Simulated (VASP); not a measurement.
Ga2SbP: single point with PBE

The system is Ga2SbP.

```
P Sb Ga
1.0
     4.13573    0.00000    0.00000
    -2.06786    3.58164    0.00000
     0.00000    0.00000    6.82484
P Sb Ga
1 1 2
Direct
  0.66667 0.33333 0.00031
  0.33333 0.66667 0.49705
  0.66667 0.33333 0.64996
  0.33333 0.66667 0.10268
```

```json
{"Program": "VASP 6.6.1", "Task": "single point", "Functional": "PBE", "Potentials or basis": "VASP PAW PBE potentials, release 64 (P, Sb, Ga_d)", "Cutoff": "500 eV", "k mesh": "6 × 6 × 4", "Occupations": "fermi-dirac, width 0.02 eV", "Spin": "no spin polarisation", "Dipole correction": "no", "Further INCAR settings": "ALGO = Normal; EDIFF = 1e-06; NBANDS = 26"}
```

The pressure is 0.1 GPa. The largest force is 0.013 eV/Å and the band gap on the k mesh is zero (bands 18 and 19 overlap by 0.16 eV).

Forces on the atoms (eV/Å):
```
P    0.000  0.000 -0.003
Sb   0.000  0.000 -0.002
Ga   0.000  0.000  0.013
Ga   0.000  0.000 -0.008
```

Levels at points of the mesh, in eV from the Fermi level:
```
           k point  band 16  band 17  band 18  band 19  band 20  band 21
(0.00, 0.00, 0.00)    -0.69    -0.60     0.14     0.14     1.05     2.69
(0.50, 0.00, 0.00)    -3.09    -2.63    -1.24     0.66     1.87     3.20
(0.00, 0.00, 0.50)    -1.78    -0.18    -0.18     0.04     1.93     3.25
(0.50, 0.00, 0.50)    -2.74    -2.12    -1.70     0.56     0.97     2.08
```

It took 89 s on 1 thread of Intel Xeon 8259CL (shared host), peak memory 0.24 GiB.

Caveat: semilocal functionals underestimate gaps, and a narrow one can read as zero; spin-orbit coupling is left out, which moves the levels of the heavy elements.
